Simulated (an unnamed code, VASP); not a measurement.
# One calculation of Ga3O4, two programs

The input INCAR:

```
SYSTEM = Ga3O4
PREC = Accurate
ENCUT = 600
EDIFF = 1E-7
ISMEAR = 0
SIGMA = 0.1
LREAL = .False.
LASPH = .True.
NELM = 60
ALGO = Fast
ISIF = 3
LWAVE = .False.
LCHARG = .False.
GGA = PE
IBRION = 2
NSW = 100
EDIFFG = -0.01
```

File KPOINTS:

```
Automatic mesh
0
Gamma
  6 6 6
  0 0 0
```

The input POSCAR:

```
Ga3O4
1.0
    0.0000000000      4.3000000000      4.3000000000
    4.3000000000      0.0000000000      4.3000000000
    4.3000000000      4.3000000000      0.0000000000
Ga O
6 8
Direct
    0.2500000000      0.2500000000      0.2500000000
    0.0000000000      0.0000000000      0.0000000000
    0.6250000000      0.1250000000      0.6250000000
    0.6250000000      0.6250000000      0.1250000000
    0.6250000000      0.6250000000      0.6250000000
    0.1250000000      0.6250000000      0.6250000000
    0.3875000000      0.3875000000      0.3875000000
    0.8625000000      0.8625000000      0.8625000000
    0.8625000000      0.4125000000      0.8625000000
    0.4125000000      0.8625000000      0.8625000000
    0.3875000000      0.8375000000      0.3875000000
    0.8375000000      0.3875000000      0.3875000000
    0.3875000000      0.3875000000      0.8375000000
    0.8625000000      0.8625000000      0.4125000000
```

Input for the unnamed code:

```yaml
crystal:
  lattice:
    - [0.0, 4.3, 4.3]
    - [4.3, 0.0, 4.3]
    - [4.3, 4.3, 0.0]
  atoms:
    - { symbol: Ga, position: [0.25, 0.25, 0.25] }
    - { symbol: Ga, position: [0.0, 0.0, 0.0] }
    - { symbol: Ga, position: [0.625, 0.125, 0.625] }
    - { symbol: Ga, position: [0.625, 0.625, 0.125] }
    - { symbol: Ga, position: [0.625, 0.625, 0.625] }
    - { symbol: Ga, position: [0.125, 0.625, 0.625] }
    - { symbol: O, position: [0.3875, 0.3875, 0.3875] }
    - { symbol: O, position: [0.8625, 0.8625, 0.8625] }
    - { symbol: O, position: [0.8625, 0.4125, 0.8625] }
    - { symbol: O, position: [0.4125, 0.8625, 0.8625] }
    - { symbol: O, position: [0.3875, 0.8375, 0.3875] }
    - { symbol: O, position: [0.8375, 0.3875, 0.3875] }
    - { symbol: O, position: [0.3875, 0.3875, 0.8375] }
    - { symbol: O, position: [0.8625, 0.8625, 0.4125] }
basis:
  ecutwfc: 420
kpoints:
  mp_grid: { grid: [6, 6, 6] }
hamiltonian:
  xc: pbe
scf:
  occupations: { method: gaussian, width: 0.1 }
output:
  forces: true
  stress: true
  eigenvalues: true
relax:
  adjacent_minimum: "off"
  f_tol: 0.01
  max_steps: 80
  cell: { stress_tol: 0.05 }
```

Alike in both runs: task relaxation of cell and atoms; functional PBE; k mesh 6 × 6 × 6; occupations gaussian, width 0.1 eV; no spin polarisation.

|  | VASP | unnamed code |
| --- | --- | --- |
| version | VASP 6.6.1 | unnamed code |
| potentials or method | VASP PAW PBE potentials, release 64 (Ga_d, O) | scalar-relativistic, plane waves, PAW |
| plane-wave cutoff (eV) | 600 | 420 |
| valence electrons in the cell | 126 | 126 |

VASP gave:

| Quantity | Value |
| --- | --- |
| gap on the k mesh at the Fermi level, each at its own relaxed structure (eV) | none |
| relaxed volume (Å³/atom) | 11.45 |
| relaxed length of the cell vector where the two differ most in proportion (Å) | 6.097 |

Task: Which values does the unnamed code return?

Result: gap on the k mesh at the Fermi level, each at its own relaxed structure (eV): none; relaxed volume (Å³/atom): 11.41; relaxed length of the cell vector where the two differ most in proportion (Å): 6.090.

A gap of «none» marks a metal or a gap that the smearing closes.

Time and hardware:

|  | unnamed code | VASP |
| --- | --- | --- |
| wall time | 27 s | not given |
| run on | 1 thread | 1 core |
| processor | Intel Xeon 6975P-C (Granite Rapids) | virtual AMD Turin |
| launch command | `dft run input.yaml --threads 1 --pin off --max-ram 2560MiB --backend cpu --events-out ev --progress --plain --runs-dir out` | `mpirun -np 1 vasp_std > vasp.out` |

Each time is that of a single run on a shared host, so it is rough. The unnamed code's time covers its whole relaxation, of 4 steps. The unnamed code was a development build. These times show the scale of the cost.
